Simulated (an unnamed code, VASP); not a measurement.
# Sn2NO2: VASP beside the unnamed code

INCAR

```
PREC     = Accurate       # precision mode
ENCUT    = 520            # plane-wave cutoff, eV
EDIFF    = 1E-6           # SCF threshold, eV
ISMEAR   = 0              # smearing method
SIGMA    = 0.1            # smearing width, eV
LREAL    = F              # projectors in reciprocal space
LASPH    = T              # aspherical terms in the spheres
NELM     = 120            # most SCF steps
ALGO     = Normal         # electronic algorithm
ISIF     = 2              # what is computed and relaxed
LWAVE    = F              # write WAVECAR
LCHARG   = T              # write CHGCAR
LDIPOL   = T            
IDIPOL   = 3            
DIPOL    = 0.5 0.5 0.324
GGA      = PE             # functional
IVDW     = 12             # dispersion correction
LELF     = T              # ELF
LVHAR    = T            
LVACPOTAV= T            
NBANDS   = 56             # bands
GGA_COMPAT= F            
NELMDL   = -8
```

Contents of KPOINTS:

```
regular mesh
0
Gamma
  7 5 1
```

POSCAR

```
Sn2NO2
1.0
    3.8363720854      0.0000000000      0.0000000000
    0.0000000000      6.1139355937      0.0000000000
    0.0000000000      0.0000000000     23.2216647157
O Sn N
4 4 2
Direct
    0.0000000000      0.3937311051      0.1722529392
    0.5000000000      0.5905966576      0.2365705673
    0.0000000000      0.7891442786      0.3005721503
    0.5000000000      0.9914786678      0.3626641250
    0.5000000000      0.2462583311      0.2035430123
    0.0000000000      0.7380694316      0.2052804941
    0.5000000000      0.6484830883      0.3348315348
    0.0000000000      0.1189669940      0.3315166307
    0.7500000000      1.2414786678      0.5219980938
    0.7500000000      1.2414786678      0.5693676520
```

Input for the unnamed code:

```yaml
crystal:
  lattice:
    - [3.8363720854, 0.0, 0.0]
    - [0.0, 6.1139355937, 0.0]
    - [0.0, 0.0, 23.2216647157]
  atoms:
    - { symbol: O, position: [0.0, 0.3937311051, 0.1722529392] }
    - { symbol: Sn, position: [0.5, 0.2462583311, 0.2035430123] }
    - { symbol: Sn, position: [0.0, 0.7380694316, 0.2052804941] }
    - { symbol: O, position: [0.5, 0.5905966576, 0.2365705673] }
    - { symbol: O, position: [0.0, 0.7891442786, 0.3005721503] }
    - { symbol: Sn, position: [0.5, 0.6484830883, 0.3348315348] }
    - { symbol: Sn, position: [0.0, 0.118966994, 0.3315166307] }
    - { symbol: O, position: [0.5, 0.9914786678, 0.362664125] }
    - { symbol: "N", position: [0.75, 1.2414786678, 0.5219980938] }
    - { symbol: "N", position: [0.75, 1.2414786678, 0.569367652] }
basis:
  ecutwfc: 420
kpoints:
  mp_grid: { grid: [7, 5, 1] }
hamiltonian:
  xc: pbe
  pseudopotentials: { kind: paw, paw: { folder: soft_1 } }
  dispersion: d3bj
scf:
  occupations: { method: gaussian, width: 0.1 }
output:
  forces: true
  eigenvalues: true
efield:
  axis: 3
  dipole_correction: true
  ramp_width: 0.04
```

Alike in both runs: task single point; functional PBE; dispersion D3(BJ); k mesh 7 × 5 × 1; occupations gaussian, width 0.1 eV; no spin polarisation.

```csv
,VASP,unnamed code
version,VASP 6.6.1,unnamed code
potentials or method,"VASP PAW PBE potentials, release 64 (O, Sn_d, N)","scalar-relativistic, plane waves, PAW"
plane-wave cutoff (eV),520,420
valence electrons in the cell,90,90
```

|  | VASP | unnamed code | unnamed code less VASP |
| --- | --- | --- | --- |
| gap on the k mesh at the Fermi level (eV) | 0.90 | 0.92 | +0.014 |
| least direct gap on the mesh (eV) | 0.95 | 0.97 | +0.016 |
| rms of the force components (eV/Å) | 0.629 | 0.332 | -0.2970 |

One of these differences is far larger than is usual between the two programs; its cause wasn't traced.

Noted on VASP's run: the standard files for N, O and F lose accuracy on very short bonds.

Cost of the runs:

- unnamed code: 60 s of wall time on 2 threads of an Arm Neoverse V1, started by `dft run input.yaml --threads 2 --pin off --max-ram 6144MiB --backend cpu --events-out ev --progress --plain --runs-dir out`.

Each run was timed once on a shared host, so it is rough. A run may also have computed things that aren't shown. The unnamed code was a development build. These times show the scale of the cost.
